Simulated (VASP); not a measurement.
# LiH (Fm-3m) in VASP: further runs

The runs below take LiH through single point, with PBE, HSE06.

All numbers are computed with VASP 6.6.1; they aren't measurements. Logs are shortened: lines on timing, memory, paths and dates and some standing lists are left out, and cuts for length are marked.

## 1. The cell of the first run

The structure is cubic, space group Fm-3m (No. 225). The conventional cell has a = 4.074 Å, b = 4.074 Å, c = 4.074 Å, α = 90.00°, β = 90.00°, γ = 90.00°. Within 2.7 Å of Li (site symmetry m-3m) lie 6 H at 2.04 Å. Within 2.7 Å of H (site symmetry m-3m) lie 6 Li at 2.04 Å.

## 2. Single point, PBE

Input file INCAR:

```
SYSTEM = LiH
ALGO     = Normal         ! electronic algorithm
EDIFF    = 1E-6           ! SCF threshold, eV
ENCUT    = 750            ! plane-wave cutoff, eV
GGA      = PE             ! functional
GGA_COMPAT= .FALSE.      
ISIF     = 2              ! what is computed and relaxed
ISMEAR   = 0              ! smearing method
LASPH    = .TRUE.         ! aspherical terms in the spheres
LCHARG   = .TRUE.         ! write CHGCAR
LELF     = .TRUE.         ! ELF
LREAL    = .FALSE.        ! projectors in reciprocal space
LVHAR    = .TRUE.       
LWAVE    = .FALSE.        ! write WAVECAR
NBANDS   = 9              ! bands
NELM     = 120            ! most SCF steps
PREC     = Accurate       ! precision mode
SIGMA    = 0.01           ! smearing width, eV
```

Input file KPOINTS:

```
k-points
0
G
  6 6 6
  0 0 0
```

Input file POSCAR:

```
LiH
1.0
    0.0000000000      2.0367500000      2.0367500000
    2.0367500000      0.0000000000      2.0367500000
    2.0367500000      2.0367500000      0.0000000000
Li H
1 1
Direct
    0.0000000000      0.0000000000      0.0000000000
    0.5000000000      0.5000000000      0.5000000000
```

Potentials or basis: VASP PAW PBE potentials, release 64 (Li_sv, H).

On the command line:

```
> cat potpaw_PBE.64/Li_sv/POTCAR potpaw_PBE.64/H/POTCAR > POTCAR
> mpirun -np 1 vasp_std > vasp.out
```

OUTCAR:

```text
SYSTEM = LiH
   EDIFF = 1E-6
   ENCUT = 750
   GGA = PE
   ISIF = 2
   ISMEAR = 0
   LASPH = .TRUE.
   LREAL = .FALSE.
   NELM = 120
   PREC = Accurate

 ion  position               nearest neighbor table
   1  0.000  0.000  0.000-
   2  0.500  0.500  0.500-

  LATTYP: Found a face centered cubic cell.
 ALAT       =     4.0735000000

  Lattice vectors:

 A1 = (   0.0000000000,   2.0367500000,   2.0367500000)
 A2 = (   2.0367500000,   0.0000000000,   2.0367500000)
 A3 = (   2.0367500000,   2.0367500000,   0.0000000000)

Analysis of symmetry for initial positions (statically):
=====================================================================
 Subroutine PRICEL returns:
 Original cell was already a primitive cell.

 Routine SETGRP: Setting up the symmetry group for a
 face centered cubic supercell.

 Subroutine GETGRP returns: Found 48 space group operations
 (whereof 48 operations were pure point group operations)
 out of a pool of 48 trial point group operations.

The static configuration has the point symmetry O_h .

Analysis of symmetry for dynamics (positions and initial velocities):
=====================================================================
 Subroutine PRICEL returns:
 Original cell was already a primitive cell.

 Routine SETGRP: Setting up the symmetry group for a
 face centered cubic supercell.

 Subroutine GETGRP returns: Found 48 space group operations
 (whereof 48 operations were pure point group operations)
 out of a pool of 48 trial point group operations.

The dynamic configuration has the point symmetry O_h .

 Subroutine INISYM returns: Found 48 space group operations
 (whereof 48 operations are pure point group operations),
 and found     1 'primitive' translations

----------------------------------------------------------------------------------------

                                     Primitive cell

  volume of cell :      16.8983

  direct lattice vectors                    reciprocal lattice vectors
     0.000000000  2.036750000  2.036750000    -0.245489137  0.245489137  0.245489137
     2.036750000  0.000000000  2.036750000     0.245489137 -0.245489137  0.245489137
     2.036750000  2.036750000  0.000000000     0.245489137  0.245489137 -0.245489137

  length of vectors
     2.880399473  2.880399473  2.880399473     0.425199658  0.425199658  0.425199658

  position of ions in fractional coordinates (direct lattice)
     0.000000000  0.000000000  0.000000000
     0.500000000  0.500000000  0.500000000

  ion indices of the primitive-cell ions
   primitive index   ion index
                 1           1
                 2           2

----------------------------------------------------------------------------------------

 KPOINTS: k-points

Automatic generation of k-mesh.
 Grid dimensions read from file:
 generate k-points for:    6    6    6

 Generating k-lattice:

  Cartesian coordinates                     Fractional coordinates (reciprocal lattice)
    -0.040914856  0.040914856  0.040914856     0.166666667  0.000000000  0.000000000
     0.040914856 -0.040914856  0.040914856     0.000000000  0.166666667  0.000000000
     0.040914856  0.040914856 -0.040914856     0.000000000  0.000000000  0.166666667

  Length of vectors
     0.070866610  0.070866610  0.070866610

  Shift w.r.t. Gamma in fractional coordinates (k-lattice)
     0.000000000  0.000000000  0.000000000

 Subroutine IBZKPT returns following result:
 ===========================================

 Found     16 irreducible k-points:

 Following reciprocal coordinates:
            Coordinates               Weight
  0.000000  0.000000  0.000000      1.000000
  0.166667  0.000000  0.000000      8.000000
  0.333333  0.000000  0.000000      8.000000
  0.500000  0.000000  0.000000      4.000000
  0.166667  0.166667  0.000000      6.000000
  0.333333  0.166667  0.000000     24.000000
[... 8 lines left out ...]
 -0.333333  0.333333  0.166667     24.000000
 -0.333333  0.500000  0.166667     12.000000
   k-points           NKPTS =     16   k-points in BZ     NKDIM =     16   number of bands    NBANDS=      9
   number of dos      NEDOS =    301   number of ions     NIONS =      2
   total plane-waves  NPLWV =  21952
   dimension x,y,z NGX =    28 NGY =   28 NGZ =   28
   dimension x,y,z NGXF=    56 NGYF=   56 NGZF=   56
   ions per type =               1   1
   NGX,Y,Z   is equivalent  to a cutoff of  16.16, 16.16, 16.16 a.u.
   NGXF,Y,Z  is equivalent  to a cutoff of  32.32, 32.32, 32.32 a.u.
 SYSTEM =  LiH
   PREC   = accura    normal or accurate (medium, high low for compatibility)
   ISTART =      0    job   : 0-new  1-cont  2-samecut
   ICHARG =      2    charge: 1-file 2-atom 10-const
   ISPIN  =      1    spin polarized calculation?
   LNONCOLLINEAR =      F non collinear calculations
   LSORBIT =      F    spin-orbit coupling
   LASPH  =      T    aspherical Exc in radial PAW
   ENCUT  =  750.0 eV  55.12 Ry    7.42 a.u.   6.43  6.43  6.43*2*pi/ulx,y,z
   NELM   =    120;   NELMIN=  2; NELMDL= -5     # of ELM steps
   EDIFF  = 0.1E-05   stopping-criterion for ELM
   LREAL  =      F    real-space projection
   EDIFFG = 0.1E-04   stopping-criterion for IOM
   NSW    =      0    number of steps for IOM
   IBRION =     -1    ionic relax: 0-MD 1-quasi-New 2-CG
   NFREE  =      0    steps in history (QN), initial steepest desc. (CG)
   ISIF   =      2    stress and relaxation
   ISYM   =      2    0-nonsym 1-usesym 2-fastsym
   POTIM  = 0.5000    time-step for ionic-motion
   TEBEG  =    0.0;   TEEND  =   0.0 temperature during run
   PSTRESS=    0.0 pullay stress
   NELECT =       4.0000    total number of electrons
   NUPDOWN=      -1.0000    fix difference up-down
   EMIN   =  10.00;   EMAX   =-10.00  energy-range for DOS
   EFERMI =   0.00;   METHOD = LEGACY
   ISMEAR =     0;   SIGMA  =   0.01  broadening in eV -4-tet -1-fermi 0-gaus
   EFERMI_NEDOS =   21; number of points for ismear=-14 and -15
   IALGO  =     38    algorithm
   IMIX   =      4    mixing-type and parameters
     AMIX     =   0.40;   BMIX     =  1.00
     AMIX_MAG =   1.60;   BMIX_MAG =  1.00
  volume/ion in A,a.u.               =       8.45        57.02
  Fermi-wavevector in a.u.,A,eV,Ry     =   1.012699  1.913724 13.953585  1.025560
  Thomas-Fermi vector in A             =   2.145824
   LORBIT       =      0    0 simple, 1 ext, 2 COOP (PROOUT), +10 PAW based schemes
   GGA     = PE    functional components
   LHFCALC =     F    Hartree Fock is set to
   AEXX    =    0.0000 exact exchange contribution
   IVDW    =     0    specifies the selected vdW correction
   LEPSILON=     F    determine dielectric tensor
   LRPA    =     F    only Hartree local field effects (RPA)
 non-spin polarized calculation
 Gauss-broadening in eV      SIGMA  =   0.01
  energy-cutoff  :      750.00
  volume of cell :       16.90
 maximum number of plane-waves:       797
 NGX is ok and might be reduce to    28
   NGX = 13   NGY = 13   NGZ = 13

 number of electron       3.9999999 magnetization

 Free energy of the ion-electron system (eV)
  ---------------------------------------------------
  ext. energy  EPLUGINS =         0.00000000
  ---------------------------------------------------
  free energy    TOTEN  =        -6.12140710 eV

  energy without entropy =       -6.12140710  energy(sigma->0) =       -6.12140710

 E-fermi :   0.0871     XC(G=0):  -8.3580

 val. band max:       -0.1302327891   @ k =   0.5000   0.5000   0.0000
 cond. band min:       2.8833966898   @ k =   0.5000   0.5000   0.0000
 fundamental gap:      3.0136294789
 Fermi energy:         0.0871079009

 k-point     1 :       0.0000    0.0000    0.0000
  band No.  band energies     occupation
      1     -44.4630      2.00000
      2      -5.3882      2.00000
      3      15.3403      0.00000
      4      17.2745      0.00000
      5      17.2745      0.00000
      6      17.2745      0.00000
      7      21.9032      0.00000
      8      21.9032      0.00000
      9      21.9032      0.00000

 k-point     2 :       0.1667    0.0000    0.0000
  band No.  band energies     occupation
      1     -44.4535      2.00000
      2      -4.9106      2.00000
      3      11.9908      0.00000
      4      15.3989      0.00000
      5      16.4898      0.00000
      6      16.4898      0.00000
      7      21.7674      0.00000
      8      23.0840      0.00000
      9      23.0840      0.00000

 k-point     3 :       0.3333    0.0000    0.0000
  band No.  band energies     occupation
      1     -44.4343      2.00000
      2      -3.6240      2.00000
      3       7.0002      0.00000
      4      13.7395      0.00000
      5      15.8875      0.00000
      6      15.8875      0.00000
      7      19.9291      0.00000
      8      19.9291      0.00000
      9      24.1786      0.00000

 k-point     4 :       0.5000    0.0000    0.0000
  band No.  band energies     occupation
      1     -44.4247      2.00000
      2      -2.6218      2.00000
      3       4.6657      0.00000
      4      13.1223      0.00000
      5      15.9368      0.00000
      6      15.9368      0.00000
      7      18.4732      0.00000
      8      18.4732      0.00000
      9      26.3045      0.00000
[... 109 lines left out ...]
 k-point    14 :       0.5000    0.3333    0.1667
  band No.  band energies     occupation
      1     -44.4219      2.00000
      2      -2.2770      2.00000
      3       6.8760      0.00000
      4       7.7731      0.00000
      5      12.3921      0.00000
      6      16.6216      0.00000
      7      20.1597      0.00000
      8      24.3177      0.00000
      9      28.1157      0.00000

 k-point    15 :      -0.3333    0.3333    0.1667
  band No.  band energies     occupation
      1     -44.4157      2.00000
      2      -1.1562      2.00000
      3       4.9798      0.00000
      4       6.8278      0.00000
      5      11.9612      0.00000
      6      16.3243      0.00000
      7      23.0554      0.00000
      8      24.7988      0.00000
      9      26.6461      0.00000

 k-point    16 :      -0.3333    0.5000    0.1667
  band No.  band energies     occupation
      1     -44.4127      2.00000
      2      -0.2862      2.00000
      3       3.8703      0.00000
      4       6.7915      0.00000
      5      11.0632      0.00000
      6      16.8191      0.00000
      7      19.1961      0.00000
      8      27.9796      0.00000
      9      28.0869      0.00000

------------------------ aborting loop because EDIFF is reached ----------------------------------------

  FORCE on cell =-STRESS in cart. coord.  units (eV):
  Direction    XX          YY          ZZ          XY          YZ          ZX
  --------------------------------------------------------------------------------------
  -------------------------------------------------------------------------------------
  Total       -0.1896246     -0.1896246     -0.1896246     -0.0000000      0.0000000      0.0000000
  in kB      -17.9788574    -17.9788574    -17.9788574     -0.0000000      0.0000000      0.0000000
  external PRESSURE =     -17.9788574 kB  Pullay stress =       0.0000000 kB

 VOLUME and BASIS-vectors are now :
 -----------------------------------------------------------------------------
  energy-cutoff  :      750.00
  volume of cell :       16.90
      direct lattice vectors                 reciprocal lattice vectors
     0.000000000  2.036750000  2.036750000    -0.245489137  0.245489137  0.245489137
     2.036750000  0.000000000  2.036750000     0.245489137 -0.245489137  0.245489137
     2.036750000  2.036750000  0.000000000     0.245489137  0.245489137 -0.245489137

 POSITION                                       TOTAL-FORCE (eV/Angst)
 -----------------------------------------------------------------------------------
      0.00000      0.00000      0.00000         0.000000     -0.000000      0.000000
      2.03675      2.03675      2.03675        -0.000000      0.000000     -0.000000
 -----------------------------------------------------------------------------------
    total drift:                                0.000000      0.000000      0.000000

  FREE ENERGIE OF THE ION-ELECTRON SYSTEM (eV)
  ---------------------------------------------------
  free  energy   TOTEN  =        -6.1214070953 eV

  energy  without entropy=       -6.1214070953  energy(sigma->0) =       -6.12140710
```

Wall time 7.3 s (1 thread of Intel Xeon (Emerald Rapids), shared host); peak memory 0.15 GiB.

Results:

```yaml
Free_energy: -6.1214 eV
Pressure: -1.8 GPa
Band_gap_on_the_k_mesh: 3.01 eV
```

Levels at points of the mesh, in eV from the valence-band top:
```csv
k point,band 1,band 2,band 3,band 4,band 5,band 6,band 7
"(0.00, 0.00, 0.00)",-44.33,-5.26,15.47,17.40,17.40,17.40,22.03
"(0.50, 0.00, 0.00)",-44.29,-2.49,4.80,13.25,16.07,16.07,18.60
"(0.50, 0.50, 0.00)",-44.28,0.00,3.01,10.58,10.58,13.69,16.58
```

Caveat: the k points lie up to 0.45 Å⁻¹ apart.

## 3. Single point, PBE

Input file INCAR:

```
SYSTEM = LiH
ALGO = Normal
EDIFF = 1E-6
ENCUT = 750
GGA = PE
GGA_COMPAT = .False.
ISIF = 2
ISMEAR = 0
LASPH = .True.
LCHARG = .False.
LREAL = .False.
LWAVE = .False.
NBANDS = 9
NELM = 120
PREC = Accurate
SIGMA = 0.01
```

Input file KPOINTS:

```
k-points
0
Gamma
  10 10 10
  0 0 0
```

POSCAR is that of step 2.

Potentials or basis: VASP PAW PBE potentials, release 64 (Li_sv, H).

On the command line:

```
> cat potpaw_PBE.64/Li_sv/POTCAR potpaw_PBE.64/H/POTCAR > POTCAR
> mpirun -np 1 vasp_std > vasp.out
```

OUTCAR:

```text
SYSTEM = LiH
   EDIFF = 1E-6
   ENCUT = 750
   GGA = PE
   ISIF = 2
   ISMEAR = 0
   LASPH = .True.
   LREAL = .False.
   NELM = 120
   PREC = Accurate

 ion  position               nearest neighbor table
   1  0.000  0.000  0.000-
   2  0.500  0.500  0.500-

  LATTYP: Found a face centered cubic cell.
 ALAT       =     4.0735000000

  Lattice vectors:

 A1 = (   0.0000000000,   2.0367500000,   2.0367500000)
 A2 = (   2.0367500000,   0.0000000000,   2.0367500000)
 A3 = (   2.0367500000,   2.0367500000,   0.0000000000)

Analysis of symmetry for initial positions (statically):
=====================================================================
 Subroutine PRICEL returns:
 Original cell was already a primitive cell.

 Routine SETGRP: Setting up the symmetry group for a
 face centered cubic supercell.

 Subroutine GETGRP returns: Found 48 space group operations
 (whereof 48 operations were pure point group operations)
 out of a pool of 48 trial point group operations.

The static configuration has the point symmetry O_h .

Analysis of symmetry for dynamics (positions and initial velocities):
=====================================================================
 Subroutine PRICEL returns:
 Original cell was already a primitive cell.

 Routine SETGRP: Setting up the symmetry group for a
 face centered cubic supercell.

 Subroutine GETGRP returns: Found 48 space group operations
 (whereof 48 operations were pure point group operations)
 out of a pool of 48 trial point group operations.

The dynamic configuration has the point symmetry O_h .

 Subroutine INISYM returns: Found 48 space group operations
 (whereof 48 operations are pure point group operations),
 and found     1 'primitive' translations

----------------------------------------------------------------------------------------

                                     Primitive cell
[... 114 lines left out ...]
  Thomas-Fermi vector in A             =   2.145824
   LORBIT       =      0    0 simple, 1 ext, 2 COOP (PROOUT), +10 PAW based schemes
   GGA     = PE    functional components
   LHFCALC =     F    Hartree Fock is set to
   AEXX    =    0.0000 exact exchange contribution
   IVDW    =     0    specifies the selected vdW correction
   LEPSILON=     F    determine dielectric tensor
   LRPA    =     F    only Hartree local field effects (RPA)
 non-spin polarized calculation
 Gauss-broadening in eV      SIGMA  =   0.01
  energy-cutoff  :      750.00
  volume of cell :       16.90
 maximum number of plane-waves:       804
 NGX is ok and might be reduce to    28
   NGX = 13   NGY = 13   NGZ = 13

 number of electron       3.9999999 magnetization

 Free energy of the ion-electron system (eV)
  ---------------------------------------------------
  ext. energy  EPLUGINS =         0.00000000
  ---------------------------------------------------
  free energy    TOTEN  =        -6.12232245 eV

  energy without entropy =       -6.12232245  energy(sigma->0) =       -6.12232245

 E-fermi :   0.0875     XC(G=0):  -8.3587

 val. band max:       -0.1322086547   @ k =   0.5000   0.5000   0.0000
 cond. band min:       2.8826459131   @ k =   0.5000   0.5000   0.0000
 fundamental gap:      3.0148545678
 Fermi energy:         0.0874972943

 k-point     1 :       0.0000    0.0000    0.0000
  band No.  band energies     occupation
      1     -44.4618      2.00000
      2      -5.3896      2.00000
      3      15.3378      0.00000
      4      17.2744      0.00000
      5      17.2744      0.00000
      6      17.2744      0.00000
      7      21.9024      0.00000
      8      21.9024      0.00000
      9      21.9024      0.00000
[... 265 lines left out ...]
 k-point    24 :       0.4000    0.3000    0.0000
  band No.  band energies     occupation
      1     -44.4214      2.00000
      2      -2.3431      2.00000
      3       6.4180      0.00000
      4      10.1190      0.00000
      5      11.4043      0.00000
      6      15.6704      0.00000
      7      16.8488      0.00000
      8      28.5483      0.00000
      9      29.0555      0.00000

 [... further k-points ...]

------------------------ aborting loop because EDIFF is reached ----------------------------------------

  FORCE on cell =-STRESS in cart. coord.  units (eV):
  Direction    XX          YY          ZZ          XY          YZ          ZX
  --------------------------------------------------------------------------------------
  -------------------------------------------------------------------------------------
  Total       -0.1924450     -0.1924450     -0.1924450     -0.0000000      0.0000000      0.0000000
  in kB      -18.2462642    -18.2462642    -18.2462642     -0.0000000      0.0000000      0.0000000
  external PRESSURE =     -18.2462642 kB  Pullay stress =       0.0000000 kB

 VOLUME and BASIS-vectors are now :
 -----------------------------------------------------------------------------
  energy-cutoff  :      750.00
  volume of cell :       16.90
      direct lattice vectors                 reciprocal lattice vectors
     0.000000000  2.036750000  2.036750000    -0.245489137  0.245489137  0.245489137
     2.036750000  0.000000000  2.036750000     0.245489137 -0.245489137  0.245489137
     2.036750000  2.036750000  0.000000000     0.245489137  0.245489137 -0.245489137

 POSITION                                       TOTAL-FORCE (eV/Angst)
 -----------------------------------------------------------------------------------
      0.00000      0.00000      0.00000         0.000000     -0.000000      0.000000
      2.03675      2.03675      2.03675         0.000000      0.000000     -0.000000
 -----------------------------------------------------------------------------------
    total drift:                                0.000000      0.000000      0.000000

  FREE ENERGIE OF THE ION-ELECTRON SYSTEM (eV)
  ---------------------------------------------------
  free  energy   TOTEN  =        -6.1223224527 eV

  energy  without entropy=       -6.1223224527  energy(sigma->0) =       -6.12232245
```

Wall time 12 s (1 thread of Intel Xeon (Emerald Rapids), shared host); peak memory 0.15 GiB.

What came out:

```yaml
Free_energy: -6.1223 eV
Pressure: -1.8 GPa
Band_gap_on_the_k_mesh: 3.01 eV
```

Levels at points of the mesh, in eV from the valence-band top:
| k point | band 1 | band 2 | band 3 | band 4 | band 5 | band 6 | band 7 |
| --- | --- | --- | --- | --- | --- | --- | --- |
| (0.00, 0.00, 0.00) | -44.33 | -5.26 | 15.47 | 17.41 | 17.41 | 17.41 | 22.03 |
| (0.50, 0.00, 0.00) | -44.29 | -2.49 | 4.80 | 13.25 | 16.07 | 16.07 | 18.60 |
| (0.50, 0.50, 0.00) | -44.28 | 0.00 | 3.01 | 10.58 | 10.58 | 13.69 | 16.58 |

A k mesh can miss the band edges.

[end of part 1 of 2]
